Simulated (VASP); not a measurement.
# HfO2: single point with PBE

The system is HfO2.

```
Hf O
1.0
     3.60432    0.00000    0.00000
     0.00000    3.60432    0.00000
     0.00000    0.00000    5.26357
Hf O
2 4
Direct
  0.00000 0.00000 0.00000
  0.50000 0.50000 0.50000
  0.00000 0.50000 0.19329
  0.50000 0.00000 0.30671
  0.50000 0.00000 0.80671
  0.00000 0.50000 0.69329
```

```json
{
  "Program": "VASP 6.6.1",
  "Task": "single point",
  "Functional": "PBE",
  "Potentials or basis": "VASP PAW PBE potentials, release 64 (Hf_pv, O)",
  "Cutoff": "520 eV",
  "k mesh": "8 × 8 × 5",
  "Occupations": "fermi-dirac, width 0.05 eV",
  "Spin": "no spin polarisation",
  "Dipole correction": "no",
  "Further INCAR settings": "ALGO = Normal; EDIFF = 1e-06; NBANDS = 31"
}
```

* Pressure: -3.1 GPa
* Largest force: 0.050 eV/Å
* Band gap on the k mesh: 4.65 eV (least direct gap 4.72 eV)

Forces on the atoms (eV/Å):
```
Hf   0.000  0.000  0.000
Hf   0.000  0.000  0.000
O    0.000  0.000 -0.050
O    0.000  0.000  0.050
O    0.000  0.000  0.050
O    0.000  0.000 -0.050
```

Stress tensor (GPa, compression positive):
```
-3.18  0.00  0.00
 0.00 -3.18  0.00
 0.00  0.00 -2.99
```

Levels at points of the mesh, in eV from the valence-band top:
```
           k point  band 20  band 21  band 22  band 23  band 24  band 25
(0.00, 0.00, 0.00)    -0.14    -0.06    -0.06     4.65     4.66     5.84
(0.50, 0.00, 0.00)    -1.38    -0.14    -0.14     5.02     5.02     5.99
(0.50, 0.50, 0.00)    -0.73    -0.66    -0.66     5.72     5.72     5.96
```

Wall time 35 s on 1 thread of AMD EPYC 9R45 96-Core Processor (Zen 5) (shared host), peak memory 0.2 GiB.

Caveat: the cell stands under tension; spin-orbit coupling is left out, which moves the levels of the heavy elements. A k mesh can miss the band edges.
